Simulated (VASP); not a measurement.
Here is a VASP 6.6.1 calculation.

File POSCAR:

```
SiO2
1.0
   -2.4719631827      2.4719631827      3.6578426547
    2.4719631827     -2.4719631827      3.6578426547
    2.4719631827      2.4719631827     -3.6578426547
Si O
2 4
Direct
    0.0007265984      0.0006256665     -0.0030661864
    0.7474163209      0.2486805353      0.4996730973
    0.9647090555      0.6238055154      0.8488192764
    0.3729443525      0.2332930007      0.3553572343
    0.7845782734      0.1250832164      0.1586789410
    0.8810280087      0.0190358015      0.6431005976
```

INCAR.step1

```
PREC = Accurate
ENCUT = 520
ISMEAR = -1
SIGMA = 0.02
LREAL = False
LASPH = True
NELM = 80
NBANDS = 25
GGA = PE
ALGO = Normal
EDIFF = 1E-4
LWAVE = True
LCHARG = False
```

The input INCAR.step2:

```
PREC = Accurate
ENCUT = 520
EDIFF = 1E-6
ISMEAR = -1
SIGMA = 0.02
LREAL = False
LASPH = True
NELM = 80
ALGO = Normal
ISIF = 2
LWAVE = False
LCHARG = False
METAGGA = R2SCAN
LMIXTAU = True
NBANDS = 25
ISTART = 1
```

Contents of KPOINTS:

```
Automatic mesh
0
Gamma
  4 4 4
```

Potentials or basis: VASP PAW PBE potentials, release 64 (Si, O).

Launch:

```sh
$ cat potpaw_PBE.64/Si/POTCAR potpaw_PBE.64/O/POTCAR > POTCAR
$ cp INCAR.step1 INCAR
$ mpirun -np 1 vasp_std > vasp.out
$ cp INCAR.step2 INCAR
$ mpirun -np 1 vasp_std > vasp.out
```

(1) Estimate the pressure.

(2) Predict the band gap on the k mesh.

(3) Estimate the largest force.

Results:

(1) -0.9 GPa.

(2) 6.48 eV.

(3) 0.682 eV/Å.

Caveat: the PAW data sets were made with another functional, which shifts forces and pressure a little.

Timing: the r2SCAN single point behind this (6 atoms in its input) took 3.7 min of wall time on one MPI rank of AMD EPYC 9R45 (Zen 5). The host was shared with other jobs, which can slow a run.
